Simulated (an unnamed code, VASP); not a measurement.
Bi4Te3: VASP beside the unnamed code

The input INCAR:

```
SYSTEM = Bi4Te3
ALGO = Normal
EDIFF = 1E-6
ENCUT = 520
GGA = PE
ISIF = 2
ISMEAR = 0
LASPH = .True.
LCHARG = .True.
LELF = .True.
LREAL = .False.
LVHAR = .True.
LWAVE = .False.
NBANDS = 48
NELM = 100
PREC = Accurate
SIGMA = 0.2
```

The input KPOINTS:

```
k-points
0
Gamma
  6 6 6
  0 0 0
```

The input POSCAR:

```
Bi4Te3
1.0
   -2.2535919463      3.9033357505      0.0000000000
   -4.5071838926      0.0000000000      0.0000000000
   -2.2535919463      1.3011119169     14.3367932635
Bi Te
4 3
Direct
    0.2865256813      0.2865256813      0.1404229560
    0.7134743187      0.7134743187      0.8595770440
    0.8526347499      0.8526347499      0.4420957504
    0.1473652501      0.1473652501      0.5579042496
    1.0000000000      1.0000000000      0.0000000000
    0.5802199025      0.5802199025      0.2593402924
    0.4197800975      0.4197800975      0.7406597076
```

Input for the unnamed code:

```yaml
crystal:
  lattice:
    - [-2.2535919463, 3.9033357505, 0.0]
    - [-4.5071838926, 0.0, 0.0]
    - [-2.2535919463, 1.3011119169, 14.3367932635]
  atoms:
    - { symbol: Bi, position: [0.2865256813, 0.2865256813, 0.140422956] }
    - { symbol: Bi, position: [0.7134743187, 0.7134743187, 0.859577044] }
    - { symbol: Bi, position: [0.8526347499, 0.8526347499, 0.4420957504] }
    - { symbol: Bi, position: [0.1473652501, 0.1473652501, 0.5579042496] }
    - { symbol: Te, position: [1.0, 1.0, 0.0] }
    - { symbol: Te, position: [0.5802199025, 0.5802199025, 0.2593402924] }
    - { symbol: Te, position: [0.4197800975, 0.4197800975, 0.7406597076] }
basis:
  ecutwfc: 420
kpoints:
  mp_grid: { grid: [6, 6, 6] }
hamiltonian:
  xc: pbe
scf:
  occupations: { method: gaussian, width: 0.2 }
  lower_state_search: "off"
output:
  forces: true
  stress: true
  eigenvalues: true
```

Alike in both runs: task single point; functional PBE; k mesh 6 × 6 × 6; occupations gaussian, width 0.2 eV; no spin polarisation.

```csv
,VASP,unnamed code
version,VASP 6.6.1,unnamed code
potentials or method,"VASP PAW PBE potentials, release 64 (Bi_d, Te)","scalar-relativistic, plane waves, PAW"
plane-wave cutoff (eV),520,420
valence electrons in the cell,78,108
```

The unnamed code gave:

* gap on the k mesh at the Fermi level (eV): 0.23
* least direct gap on the mesh (eV): 0.26
* pressure (GPa): 0.0
* rms of the force components (eV/Å): 0.008

Problem. Which values does VASP return?

Solution. gap on the k mesh at the Fermi level (eV): 0.22; least direct gap on the mesh (eV): 0.25; pressure (GPa): -0.1; rms of the force components (eV/Å): 0.005.

Atom by atom the forces differ by 0.005 eV/Å (rms over components). VASP's potentials hold 78 valence electrons a cell and the unnamed code's 108, so a difference there can come from the potentials and not from the codes.

Neither program's run includes spin-orbit coupling.

Run times:

- unnamed code: 9.2 s of wall time on 4 threads of an Intel Xeon Platinum 8488C (Sapphire Rapids), started by `dft run input.yaml --threads 4 --pin off --max-ram 8192MiB --backend cpu --events-out ev --progress --plain --runs-dir out`.

Each time is that of a single run on a host shared with other jobs, which can slow it. A run may also have computed things that aren't shown. The unnamed code was a development build. These times show the scale of the cost.
